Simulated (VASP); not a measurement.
Here is a VASP 6.6.1 calculation.

File INCAR:

```
ALGO = Normal
DIPOL = 0.5 0.5 0.500
EDIFF = 1E-6
ENCUT = 400
GGA_COMPAT = False
IDIPOL = 3
ISIF = 2
ISMEAR = 0
LASPH = True
LCHARG = False
LDIPOL = True
LREAL = False
LWAVE = False
NBANDS = 16
NELM = 120
NELMDL = -8
PREC = Accurate
SIGMA = 0.02
```

The input KPOINTS:

```
k-points
0
Gamma
  12 12 1
```

Contents of POSCAR:

```
GaAs
1.0
    3.7060000000      0.0000000000      0.0000000000
   -1.8530000000      3.2094901464      0.0000000000
    0.0000000000      0.0000000000     28.0000000000
Ga As
1 1
Direct
    0.3333333333      0.6666666667      0.5178571429
    0.6666666667      0.3333333333      0.4821428571
```

Potentials or basis: VASP PAW LDA potentials, release 64 (Ga_d, As).

The run is started by

```sh
$ cat potpaw_LDA.64/Ga_d/POTCAR potpaw_LDA.64/As/POTCAR > POTCAR
$ mpirun -np 1 vasp_std > vasp.out
```

Question: Estimate the band gap on the k mesh.

Answer: Zero (bands 9 and 10 overlap by 0.16 eV).

Question: What does it give for the largest force?

Answer: 1.284 eV/Å.

Forces on the atoms (eV/Å):
```
Ga   0.000  0.000 -1.284
As   0.000  0.000  1.284
```

The LDA single point behind this (2 atoms in its input) took 1.8 min (wall time) on one MPI rank of AMD EPYC (Zen 3). The host was shared, so the time is rough.
